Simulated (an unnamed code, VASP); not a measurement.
# One calculation of CdF2, two programs

```
Cd F
1.0
     0.00000    2.51172    2.72145
     2.51172    0.00000    2.72145
     2.51172    2.51172    0.00000
Cd F
1 2
Direct
  0.00000 0.00000 0.00000
  0.25000 0.25000 0.25000
  0.75000 0.75000 0.75000
```

Alike in both runs: task single point; functional PBEsol; k mesh 8 × 8 × 8; occupations gaussian, width 0.05 eV; no spin polarisation.

|  | VASP | unnamed code |
| --- | --- | --- |
| version | VASP 6.6.1 | unnamed code |
| potentials or method | VASP PAW PBE potentials, release 64 (Cd, F) | scalar-relativistic, plane waves, PAW |
| plane-wave cutoff (eV) | 520 | 520 |
| valence electrons in the cell | 26 | 34 |

|  | VASP | unnamed code | unnamed code less VASP |
| --- | --- | --- | --- |
| gap on the k mesh at the Fermi level (eV) | 3.21 | 3.25 | +0.042 |
| least direct gap on the mesh (eV) | 3.43 | 3.47 | +0.040 |
| pressure (GPa) | 20.3 | 18.7 | -1.66 |
| traceless stress, the component that is largest in VASP (GPa) | -6.07 | -6.24 | -0.171 |

VASP's potentials were made for PBE, not for PBEsol. The functional is the same, so the differences come from potentials, cutoffs and numerics. VASP's potentials hold 26 valence electrons a cell and the unnamed code's 34, so a difference there can come from the potentials and not from the codes.

Run times:

- unnamed code: 2.7 s of wall time on 1 thread of an Arm Neoverse V1, started by `dft run input.yaml --threads 1 --pin off --max-ram 2048MiB --backend cpu --events-out ev --progress --plain --runs-dir out`.

Each run was timed once on a host shared with other jobs, which can slow it. A run may also have computed things that aren't shown. The unnamed code was a development build. These times show the scale of the cost.
